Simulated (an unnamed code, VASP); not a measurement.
# Two plane-wave programs on SnO2

```
Sn O
1.0
     4.72225    0.00000    0.00000
     0.00000    4.72225    0.00000
     0.00000    0.00000    3.19048
Sn O
2 4
Direct
  0.00000 0.00000 0.00000
  0.50000 0.50000 0.50000
  0.30607 0.30607 0.00000
  0.19393 0.80607 0.50000
  0.69393 0.69393 0.00000
  0.80607 0.19393 0.50000
```

Alike in both runs: functional LDA; k mesh 6 × 6 × 9; no spin polarisation.

The unnamed code relaxed the structure, and its values are those at the end. VASP's run is a single point on that final structure, the one shown.

|  | VASP | unnamed code |
| --- | --- | --- |
| version | VASP 6.6.1 | unnamed code |
| potentials or method | VASP PAW LDA potentials, release 64 (Sn_d, O) | scalar-relativistic, plane waves, PAW |
| plane-wave cutoff (eV) | 600 | 420 |
| occupations | gaussian, width 0.01 eV | fixed |
| valence electrons in the cell | 52 | 52 |

|  | VASP | unnamed code | unnamed code less VASP |
| --- | --- | --- | --- |
| pressure (GPa) | 0.9 | 0.0 | -0.87 |
| rms of the force components (eV/Å) | 0.009 | 0.000 | -0.0094 |

LDA's correlation is that of Perdew and Zunger in VASP and of Perdew and Wang (1992) in the unnamed code.

Run times:

- unnamed code: 8.7 s of wall time on 4 threads of an AMD EPYC 7R43 (Zen 3), started by `dft run input.yaml --threads 4 --pin off --max-ram 8192MiB --backend cpu --events-out ev --progress --plain --runs-dir out`.

Each time is that of a single run on a shared host, so it is rough. The unnamed code's time covers its whole relaxation, of 8 steps. The unnamed code was a development build.
